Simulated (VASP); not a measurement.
Runs of VASP 6.6.1 on GaN. The structure is that of space group P6_3mc (No. 186), or close to it. The cells are those of the table. 

```csv
level,potentials or basis,cell,gap on the mesh (eV),pressure (GPa),largest force (eV/Å)
r2SCAN,"VASP PAW PBE potentials, release 64 (Ga_d, N)","a = 3.168, b = 3.168, c = 10.217 Å, angles 90.0, 90.0, 120.0°, 8 atoms",1.53,2.2,0.54
r2SCAN,"VASP PAW PBE potentials, release 64 (Ga_d, N)","a = 3.190, b = 3.190, c = 10.287 Å, angles 90.0, 90.0, 120.0°, 8 atoms",1.36,-1.8,0.40
r2SCAN,"VASP PAW PBE potentials, release 64 (Ga_d, N)","a = 3.146, b = 3.146, c = 10.145 Å, angles 90.0, 90.0, 120.0°, 8 atoms",1.69,6.7,0.69
LDA,"VASP PAW LDA potentials, release 64 (Ga_d, N)","a = 3.146, b = 3.146, c = 10.145 Å, angles 90.0, 90.0, 120.0°, 8 atoms",1.30,0.7,0.54
r2SCAN,"VASP PAW PBE potentials, release 64 (Ga_d, N)","a = 3.212, b = 3.212, c = 10.357 Å, angles 90.0, 90.0, 120.0°, 8 atoms",(b),-5.4,0.26
r2SCAN,"VASP PAW PBE potentials, release 64 (Ga_d, N)","a = 3.233, b = 3.233, c = 10.425 Å, angles 90.0, 90.0, 120.0°, 8 atoms",1.06,(a),0.24
LDA,"VASP PAW LDA potentials, release 64 (Ga_d, N)","a = 3.233, b = 3.233, c = 10.425 Å, angles 90.0, 90.0, 120.0°, 8 atoms",0.69,-13.1,0.23
LDA,"VASP PAW LDA potentials, release 64 (Ga_d, N)","a = 3.168, b = 3.168, c = 10.217 Å, angles 90.0, 90.0, 120.0°, 8 atoms",1.14,-3.4,0.39
```

Alike in all rows: task single point; no spin polarisation; k mesh 10 × 10 × 3; cutoff (eV) 520; smearing fermi-dirac 0.05 eV.

Estimate the missing entries.

(a) -8.6; (b) 1.21.

Caveats: the PAW data sets were made with another functional, which shifts forces and pressure a little (at least some runs); the stress differs along the axes, from 0 to 6 GPa (at least some runs); the stress differs along the axes, from -4 to 3 GPa (at least some runs); the cell stands under pressure (at least some runs); the stress differs along the axes, from -1 to 5 GPa (at least some runs); the stress differs along the axes, from -8 to 1 GPa (at least some runs); the stress differs along the axes, from -12 to -2 GPa (at least some runs).

A k mesh can miss the band edges, and the runs leave out spin-orbit coupling on Ga.

Wall time of the runs with 8 atoms in the input: LDA single point (3 runs), 82 to 89 s each; r2SCAN single point (5 runs), 4.9 to 6.2 min each. They ran on one MPI rank of AMD EPYC 9R45 (Zen 5). Launch command: `mpirun -np 1 vasp_std > vasp.out`. The times give a sense of scale, and aren't a controlled comparison. The hosts were shared with other jobs, which can slow a run.
